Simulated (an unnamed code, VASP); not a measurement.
**CeC in VASP and in the unnamed code**

```
Ce C
1.0
     0.00015    2.74720    2.74409
     2.74482   -0.00010    2.74434
     5.48981    5.49508   -0.00038
Ce C
2 2
Direct
  0.99060 0.99749 0.00254
  0.99052 0.99753 0.50254
  0.24059 0.24748 0.12756
  0.24046 0.24754 0.62756
```

Change from the starting cell: atoms moved at random (sigma 0.05 Å), then relaxed.

Alike in both runs: functional PBE; k mesh 8 × 8 × 8; occupations gaussian, width 0.05 eV; no spin polarisation.

The unnamed code relaxed the structure, and its values are those at the end. VASP's run is a single point on that final structure, the one shown.

|  | VASP | unnamed code |
| --- | --- | --- |
| version | VASP 6.6.1 | unnamed code |
| potentials or method | VASP PAW PBE potentials, release 64 (Ce, C) | scalar-relativistic, plane waves, PAW |
| plane-wave cutoff (eV) | 520 | 420 |
| valence electrons in the cell | 32 | 32 |

|  | VASP | unnamed code | unnamed code less VASP |
| --- | --- | --- | --- |
| gap on the k mesh at the Fermi level (eV) | 0.16 | 0.16 | +0.001 |
| least direct gap on the mesh (eV) | 0.57 | 0.58 | +0.004 |
| pressure (GPa) | -0.1 | 0.0 | +0.08 |

With one functional, cell and mesh, what is left measures potentials, basis and numerics.

Neither program's run includes spin-orbit coupling.

How long it took:

|  | VASP | unnamed code |
| --- | --- | --- |
| wall time | not given | 183 s |
| run on | 1 core | 2 threads |
| processor | Intel Xeon 6975P-C (Granite Rapids) | Arm Neoverse V2 |
| launch command | `mpirun -np 1 vasp_std > vasp.out` | `dft run input.yaml --threads 2 --pin off --max-ram 2662MiB --backend cpu --events-out ev --progress --plain --runs-dir out` |

Each run was timed once on a shared host, so it is rough. The unnamed code's time covers its whole relaxation, of 5 steps. The unnamed code was a development build. These times show the scale of the cost.
